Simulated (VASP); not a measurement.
Here is a VASP 6.6.1 calculation.

Contents of INCAR:

```
SYSTEM = Cd6Se5S
PREC = Accurate
ENCUT = 400
EDIFF = 1E-6
ISMEAR = -1
SIGMA = 0.05
LREAL = .False.
LASPH = .True.
NELM = 120
ALGO = Normal
ISIF = 2
LWAVE = .False.
LCHARG = .True.
GGA = PS
LELF = .True.
LVHAR = .True.
NBANDS = 66
GGA_COMPAT = .False.
```

File KPOINTS:

```
Automatic mesh
0
Gamma
  6 6 1
  0 0 0
```

Contents of POSCAR:

```
Cd6Se5S
1.0
    4.3022249176     -0.0000002887      0.0000000000
   -2.1511122088      3.7258362157      0.0000000000
    0.0000000000      0.0000000000     20.7761782034
Cd S Se
6 1 5
Direct
    0.6666670000      0.3333330000      0.1476430000
    0.6666670000      0.3333330000      0.4856390000
    0.6666670000      0.3333330000      0.8234790000
    0.3333330000      0.6666670000      0.3167090000
    0.3333330000      0.6666670000      0.6545710000
    0.3333330000      0.6666670000      0.9925180000
    0.3333330000      0.6666670000      0.1142730000
    0.3333330000      0.6666670000      0.4437760000
    0.3333330000      0.6666670000      0.7816230000
    0.6666670000      0.3333330000      0.2749530000
    0.6666670000      0.3333330000      0.6126940000
    0.6666670000      0.3333330000      0.9505140000
```

Potentials or basis: VASP PAW PBE potentials, release 64 (Cd, S, Se).

Launch:

```console
$ cat potpaw_PBE.64/Cd/POTCAR potpaw_PBE.64/S/POTCAR potpaw_PBE.64/Se/POTCAR > POTCAR
$ mpirun -np 1 vasp_std > vasp.out
```

(1) Estimate the pressure.

(2) Estimate the band gap on the k mesh.

## Answers

(1) -0.4 GPa.

(2) 0.57 eV.

Caveat: semilocal functionals underestimate gaps, and a narrow one can read as zero; the PAW data sets were made with another functional, which shifts forces and pressure a little.

Time and hardware: the PBEsol single point behind this (12 atoms in its input) needed 2.8 min (wall time) on one MPI rank of Intel Xeon 8481C. The host was shared with other jobs.
